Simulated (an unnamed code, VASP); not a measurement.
# Two plane-wave programs on TaN

```
Ta N
1.0
     3.12339    0.00000    0.00000
     0.00000    3.12339    0.00000
     0.00000    0.00000   22.62570
Ta N
4 4
Direct
  0.00000 0.00000 0.35968
  0.50000 0.50000 0.44553
  0.00000 0.00000 0.55447
  0.50000 0.50000 0.64032
  0.50000 0.50000 0.34321
  0.00000 0.00000 0.45420
  0.50000 0.50000 0.54580
  0.00000 0.00000 0.65679
```

Alike in both runs: functional PBE; k mesh 13 × 13 × 1; occupations fermi-dirac, width 0.08 eV; no spin polarisation.

The unnamed code relaxed the structure, and its values are those at the end. VASP's run is a single point on that final structure, the one shown.

|  | VASP | unnamed code |
| --- | --- | --- |
| version | VASP 6.6.1 | unnamed code |
| potentials or method | VASP PAW PBE potentials, release 64 (Ta_pv, N) | PAW with the unnamed code's default frozen-core files, scalar-relativistic |
| plane-wave cutoff (eV) | 520 | 420 |
| valence electrons in the cell | 64 | 72 |

VASP gave:

```
rms of the force components (eV/Å) : 0.012
```

Problem. Which values does the unnamed code return?

Solution. rms of the force components (eV/Å): 0.000.

The functional is the same, so the differences come from potentials, cutoffs and numerics. VASP's potentials hold 64 valence electrons a cell and the unnamed code's 72, so a difference there can come from the potentials and not from the codes. The unnamed code's warnings: stress scf threshold loose.

Neither program's run includes spin-orbit coupling.

Cost of the runs:

- unnamed code: 90 s of wall time on 3 threads of an Arm Neoverse V1, started by `dft run input.yaml --threads 3 --pin off --max-ram 8192MiB --backend cpu --events-out ev --progress --plain --runs-dir out`.

Each run was timed once on a shared host, so it is rough. The unnamed code's time covers its whole relaxation, of 8 steps. The unnamed code was a development build. These times show the scale of the cost.
